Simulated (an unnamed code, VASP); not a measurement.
Two plane-wave programs on Al

The input INCAR:

```
PREC     = Accurate       # precision mode
ENCUT    = 520            # plane-wave cutoff, eV
EDIFF    = 1E-6           # SCF threshold, eV
ISMEAR   = 1              # smearing method
SIGMA    = 0.1            # smearing width, eV
LREAL    = F              # projectors in reciprocal space
LASPH    = T              # aspherical terms in the spheres
NELM     = 100            # most SCF steps
ALGO     = Normal         # electronic algorithm
ISIF     = 2              # what is computed and relaxed
LWAVE    = F              # write WAVECAR
LCHARG   = T              # write CHGCAR
LDIPOL   = T            
IDIPOL   = 3            
DIPOL    = 0.5 0.5 0.500
GGA      = PS             # functional
LELF     = T              # ELF
LVHAR    = T            
LVACPOTAV= T            
NBANDS   = 28             # bands
```

File KPOINTS:

```
Automatic mesh
0
Gamma
  8 12 1
```

The input POSCAR:

```
Al
1.0
    4.0144529650      0.0000000000      0.0000000000
    0.0000000000      2.8386469140      0.0000000000
    0.0000000000      0.0000000000     30.1932345700
Al
11
Direct
    0.0000000000      0.0000000000      0.2649600188
    0.5000000000      0.5000000000      0.3119680151
    0.0000000000      0.0000000000      0.3589760113
    0.5000000000      0.5000000000      0.4059840075
    0.0000000000      0.0000000000      0.4529920038
    0.5000000000      0.5000000000      0.5000000000
    0.0000000000      0.0000000000      0.5470079962
    0.5000000000      0.5000000000      0.5940159925
    0.0000000000      0.0000000000      0.6410239887
    0.5000000000      0.5000000000      0.6880319849
    0.0000000000      0.0000000000      0.7350399812
```

Input for the unnamed code:

```yaml
crystal:
  lattice:
    - [4.014452965, 0.0, 0.0]
    - [0.0, 2.838646914, 0.0]
    - [0.0, 0.0, 30.19323457]
  atoms:
    - { symbol: Al, position: [0.0, 0.0, 0.2649600188] }
    - { symbol: Al, position: [0.5, 0.5, 0.3119680151] }
    - { symbol: Al, position: [0.0, 0.0, 0.3589760113] }
    - { symbol: Al, position: [0.5, 0.5, 0.4059840075] }
    - { symbol: Al, position: [0.0, 0.0, 0.4529920038] }
    - { symbol: Al, position: [0.5, 0.5, 0.5] }
    - { symbol: Al, position: [0.0, 0.0, 0.5470079962] }
    - { symbol: Al, position: [0.5, 0.5, 0.5940159925] }
    - { symbol: Al, position: [0.0, 0.0, 0.6410239887] }
    - { symbol: Al, position: [0.5, 0.5, 0.6880319849] }
    - { symbol: Al, position: [0.0, 0.0, 0.7350399812] }
kpoints:
  mp_grid: { grid: [8, 12, 1] }
scf:
  occupations: { method: cold, width: 0.1 }
hamiltonian:
  xc: pbesol
  pseudopotentials: { kind: paw, paw: { folder: soft_1 } }
output:
  forces: true
  stress: false
  populations: false
efield:
  axis: 3
  dipole_correction: true
```

Alike in both runs: task single point; functional PBEsol; k mesh 8 × 12 × 1; no spin polarisation.

|  | VASP | unnamed code |
| --- | --- | --- |
| version | VASP 6.6.1 | unnamed code |
| potentials or method | VASP PAW PBE potentials, release 64 (Al) | plane-wave PAW, scalar-relativistic |
| plane-wave cutoff (eV) | 520 | 420 |
| occupations | methfessel-paxton of order 1, width 0.1 eV | cold, width 0.1 eV |
| valence electrons in the cell | 33 | 33 |

```csv
,VASP,unnamed code,unnamed code less VASP
rms of the force components (eV/Å),0.069,0.070,+0.0013
"work function, face that differs most (eV)",4.07,4.07,+0.001
```

VASP's potentials were made for PBE, not for PBEsol, and the unnamed code warns of the same on its side. Atom by atom the forces differ by 0.003 eV/Å (rms over components).

Time and hardware:

|  | unnamed code | VASP |
| --- | --- | --- |
| wall time | 11 s | not given |
| run on | 2 threads | 1 core |
| processor | Intel Xeon at 2.3 GHz | Intel Xeon Platinum 8488C (Sapphire Rapids) |
| launch command | `dft run input.yaml --threads 2 --pin off --max-ram 4096MiB --backend cpu --events-out ev --progress --plain --runs-dir out` | `mpirun -np 1 vasp_std > vasp.out` |

Each time is that of a single run on a host shared with other jobs, which can slow it. A run may also have computed things that aren't shown. The unnamed code was a development build.
